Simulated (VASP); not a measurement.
# Ta4O in VASP: single point with PBE

Aim: the single point of Ta4O with PBE.

All numbers are computed with VASP 6.6.1; they aren't measurements. Logs are shortened: lines on timing, memory, paths and dates and some standing lists are left out, and cuts for length are marked.

### 1 The cell of the first run

The cell holds a slab with vacuum, 5 atoms: a = 3.319 Å, b = 3.319 Å, c = 21.800 Å, α = 90.00°, β = 90.00°, γ = 90.00°.

### 2 Single point, PBE, collinear spin, ferromagnetic start

Contents of INCAR:

```
SYSTEM = Ta4O
  PREC = Accurate
  ENCUT = 520
  EDIFF = 1E-7
  ISMEAR = 0
  SIGMA = 0.1
  LREAL = .False.
  LASPH = .True.
  NELM = 150
  ALGO = Normal
  ISIF = 2
  LWAVE = .False.
  LCHARG = .True.
  ISPIN = 2
  MAGMOM = 0 0 0 0 2
  LORBIT = 11
  LMAXMIX = 4
  LDIPOL = .True.
  IDIPOL = 3
  DIPOL = 0.5 0.5 0.334
  GGA = PE
  LELF = .True.
  LVHAR = .True.
  LVACPOTAV = .True.
  NBANDS = 37
```

Contents of KPOINTS:

```
Automatic mesh
0
Gamma
  8 8 1
  0 0 0
```

Contents of POSCAR:

```
Ta4O
1.0
    3.3189671338      0.0000000000      0.0000000000
    0.0000000000      3.3189671338      0.0000000000
    0.0000000000      0.0000000000     21.7996559829
Ta O
4 1
Direct
    0.5000000000      0.5000000000      0.1834891341
    0.0000000000      0.0000000000      0.2596134348
    0.5000000000      0.5000000000      0.3351487972
    0.0000000000      0.0000000000      0.4036603142
    0.1666666667      0.0000000000      0.4894414844
```

Potentials or basis: VASP PAW PBE potentials, release 64 (Ta_pv, O).

The run is started by

```console
cat potpaw_PBE.64/Ta_pv/POTCAR potpaw_PBE.64/O/POTCAR > POTCAR
mpirun -np 1 vasp_std > vasp.out
```

OUTCAR:

```text
SYSTEM = Ta4O
   PREC = Accurate
   ENCUT = 520
   EDIFF = 1E-7
   ISMEAR = 0
   LREAL = .False.
   LASPH = .True.
   NELM = 150
   ISIF = 2
   ISPIN = 2
   LORBIT = 11
   GGA = PE

 ion  position               nearest neighbor table
   1  0.500  0.500  0.183-   2 2.87   2 2.87   2 2.87   2 2.87   3 3.31
   2  0.000  0.000  0.260-   3 2.87   3 2.87   3 2.87   3 2.87   1 2.87   1 2.87   1 2.87   1 2.87
                             4 3.14
   3  0.500  0.500  0.335-   4 2.78   4 2.78   4 2.78   4 2.78   2 2.87   2 2.87   2 2.87   2 2.87
                             1 3.31
   4  0.000  0.000  0.404-   5 1.95   3 2.78   3 2.78   3 2.78   3 2.78   2 3.14
   5  0.167  0.000  0.489-   4 1.95

  LATTYP: Found a simple tetragonal cell.
 ALAT       =     3.3189671338
 C/A-ratio  =     6.5682048373

  Lattice vectors:

 A1 = (   3.3189671338,   0.0000000000,   0.0000000000)
 A2 = (   0.0000000000,   3.3189671338,   0.0000000000)
 A3 = (   0.0000000000,   0.0000000000,  21.7996559829)

Analysis of symmetry for initial positions (statically):
=====================================================================
 Subroutine PRICEL returns:
 Original cell was already a primitive cell.

 Routine SETGRP: Setting up the symmetry group for a
 simple tetragonal supercell.

 Subroutine GETGRP returns: Found  2 space group operations
 (whereof  2 operations were pure point group operations)
 out of a pool of 16 trial point group operations.

The static configuration has the point symmetry C_1h.

Analysis of symmetry for dynamics (positions and initial velocities):
=====================================================================
 Subroutine PRICEL returns:
 Original cell was already a primitive cell.

 Routine SETGRP: Setting up the symmetry group for a
 simple tetragonal supercell.

 Subroutine GETGRP returns: Found  2 space group operations
 (whereof  2 operations were pure point group operations)
 out of a pool of 16 trial point group operations.

The dynamic configuration has the point symmetry C_1h.

Analysis of structural, dynamic, and magnetic symmetry:
=====================================================================
 Subroutine PRICEL returns:
 Original cell was already a primitive cell.

 Routine SETGRP: Setting up the symmetry group for a
 simple tetragonal supercell.

 Subroutine GETGRP returns: Found  2 space group operations
 (whereof  2 operations were pure point group operations)
 out of a pool of 16 trial point group operations.

[... 142 lines left out ...]
   NGX = 13   NGY = 13   NGZ = 81

 dipolmoment           0.000000      0.000000     -0.014086 electrons x Angstroem

 number of electron      49.9999999 magnetization      -0.0005479

 number of electron      49.9999999 magnetization       0.0000436

 dipolmoment           0.000000      0.000000      0.316453 electrons x Angstroem

 Free energy of the ion-electron system (eV)
  ---------------------------------------------------
  ext. energy  EPLUGINS =         0.00000000
  ---------------------------------------------------
  free energy    TOTEN  =       -50.58447094 eV

  energy without entropy =      -50.55593253  energy(sigma->0) =      -50.57020173

 E-fermi :  -2.5326     XC(G=0):  -5.2043

 val. band max:       -2.5326803952   @ k =   0.1250   0.0000   0.0000
 cond. band min:      -2.5212548560   @ k =  -0.1250   0.3750   0.0000
 fundamental gap:      0.0114255393
 Fermi energy:        -2.5325944568

 spin component 1

 k-point     1 :       0.0000    0.0000    0.0000
  band No.  band energies     occupation
      1     -37.4992      1.00000
      2     -37.3227      1.00000
      3     -37.3205      1.00000
      4     -36.6341      1.00000
      5     -36.6236      1.00000
      6     -36.5659      1.00000
[... 949 lines left out ...]
     36       2.4948      0.00000
     37       2.6166      0.00000

 [... further k-points ...]

 spin component 2

 k-point     1 :       0.0000    0.0000    0.0000
  band No.  band energies     occupation
      1     -37.4992      1.00000
      2     -37.3227      1.00000
      3     -37.3205      1.00000
      4     -36.6341      1.00000
      5     -36.6236      1.00000
      6     -36.5659      1.00000
[... 949 lines left out ...]
     36       2.4948      0.00000
     37       2.6166      0.00000

 [... further k-points ...]

------------------------ aborting loop because EDIFF is reached ----------------------------------------

  FORCE on cell =-STRESS in cart. coord.  units (eV):
  Direction    XX          YY          ZZ          XY          YZ          ZX
  --------------------------------------------------------------------------------------
  -------------------------------------------------------------------------------------
  Total       -2.9037115     -1.5660999     -7.2797027      0.0000000      0.0000000     -1.7190762
  in kB      -19.3735184    -10.4489945    -48.5700646      0.0000000      0.0000000    -11.4696498
  external PRESSURE =     -26.1308591 kB  Pullay stress =       0.0000000 kB

 VOLUME and BASIS-vectors are now :
 -----------------------------------------------------------------------------
  energy-cutoff  :      520.00
  volume of cell :      240.14
      direct lattice vectors                 reciprocal lattice vectors
     3.318967134  0.000000000  0.000000000     0.301298555  0.000000000  0.000000000
     0.000000000  3.318967134  0.000000000     0.000000000  0.301298555  0.000000000
     0.000000000  0.000000000 21.799655983     0.000000000  0.000000000  0.045872284

 POSITION                                       TOTAL-FORCE (eV/Angst)
 -----------------------------------------------------------------------------------
      1.65948      1.65948      4.00000         0.078603      0.000000      1.293222
      0.00000      0.00000      5.65948        -0.027268      0.000000     -1.476223
      1.65948      1.65948      7.30613        -0.272404      0.000000     -2.216562
      0.00000      0.00000      8.79966         1.201621      0.000000      7.217387
      0.55316      0.00000     10.66966        -0.980553      0.000000     -4.817824
 -----------------------------------------------------------------------------------
    total drift:                               -0.000216      0.000000     -0.000178

  FREE ENERGIE OF THE ION-ELECTRON SYSTEM (eV)
  ---------------------------------------------------
  free  energy   TOTEN  =       -50.5844709363 eV

  energy  without entropy=      -50.5559325279  energy(sigma->0) =      -50.57020173

 vacuum level on the upper side and lower side of the slab         6.633         1.435

 total charge

# of ion       s       p       d       tot
------------------------------------------
    1        0.369   6.065   2.244   8.678
    2        0.375   6.166   2.365   8.906
    3        0.385   6.172   2.461   9.018
    4        0.383   6.171   2.305   8.859
    5        1.606   3.180   0.000   4.786
--------------------------------------------------
tot          3.117  27.755   9.376  40.248

 magnetization (x)

# of ion       s       p       d       tot
------------------------------------------
    1        0.000   0.000   0.000   0.000
    2        0.000   0.000  -0.000  -0.000
    3        0.000   0.000   0.000   0.000
    4       -0.000   0.000   0.000   0.000
    5       -0.000  -0.000   0.000  -0.000
--------------------------------------------------
tot          0.000   0.000   0.000   0.000
```

OSZICAR:

```text
N       E                     dE             d eps       ncg     rms          rms(c)
DAV:   1     0.380799524343E+03    0.38080E+03   -0.27217E+04  4580   0.116E+03
DAV:   2    -0.326695137108E+02   -0.41347E+03   -0.39908E+03  4476   0.316E+02
[... 33 lines left out ...]
DAV:  36    -0.505844708700E+02   -0.32511E-06   -0.47839E-08  2921   0.583E-04    0.216E-04
DAV:  37    -0.505844706843E+02    0.18565E-06   -0.18709E-08  2699   0.410E-04    0.133E-04
DAV:  38    -0.505844705017E+02    0.18260E-06   -0.70800E-09  2495   0.368E-04    0.830E-05
DAV:  39    -0.505844706851E+02   -0.18335E-06   -0.19712E-09  2245   0.185E-04    0.458E-05
DAV:  40    -0.505844708431E+02   -0.15801E-06   -0.14144E-09  2272   0.123E-04    0.441E-05
DAV:  41    -0.505844709363E+02   -0.93201E-07   -0.23341E-09  2470   0.998E-05
   1 F= -.50584471E+02 E0= -.50570202E+02  d E =-.285384E-01  mag=     0.0000
```

Run time: 22 min. Hardware: 1 thread of Intel Xeon Platinum 8275CL at 3.00GHz (Skylake/Cascade Lake), shared host; peak memory 0.64 GiB.

What came out:

```yaml
Free_energy: -50.5845 eV
Largest_force: 7.317 eV/Å
Band_gap_on_the_k_mesh: zero (filled and empty bands overlap)
Net_moment: 0.00 μB per cell
Valence_electrons_inside_the_program's_atomic_spheres: Ta 8.68, 8.91, 9.02, 8.86; O 4.79
```

Forces in eV/Å, atoms in the order of the input:
```
Ta   0.079  0.000  1.293
Ta  -0.027  0.000 -1.476
Ta  -0.272  0.000 -2.217
Ta   1.202  0.000  7.217
O   -0.981  0.000 -4.818
```

Levels at points of the mesh, in eV from the Fermi level:
Spin up:
```csv
k point,band 22,band 23,band 24,band 25,band 26,band 27,band 28,band 29
"(0.00, 0.00, 0.00)",-0.56,-0.11,0.31,0.40,0.40,0.64,1.08,1.09
"(0.50, 0.00, 0.00)",-0.97,-0.81,-0.49,0.34,0.56,0.67,1.02,1.21
"(0.00, 0.50, 0.00)",-0.88,-0.86,-0.42,0.39,0.51,0.70,1.04,1.20
"(0.50, 0.50, 0.00)",-1.24,-1.05,-1.00,0.06,0.12,2.03,2.04,2.39
```
Spin down:
```csv
k point,band 22,band 23,band 24,band 25,band 26,band 27,band 28,band 29
"(0.00, 0.00, 0.00)",-0.56,-0.11,0.31,0.40,0.40,0.64,1.08,1.09
"(0.50, 0.00, 0.00)",-0.97,-0.81,-0.49,0.34,0.56,0.67,1.02,1.21
"(0.00, 0.50, 0.00)",-0.88,-0.86,-0.42,0.39,0.51,0.70,1.04,1.20
"(0.50, 0.50, 0.00)",-1.24,-1.05,-1.00,0.06,0.12,2.03,2.04,2.39
```

Caveat: spin-orbit coupling is left out, which moves the levels of the heavy elements.
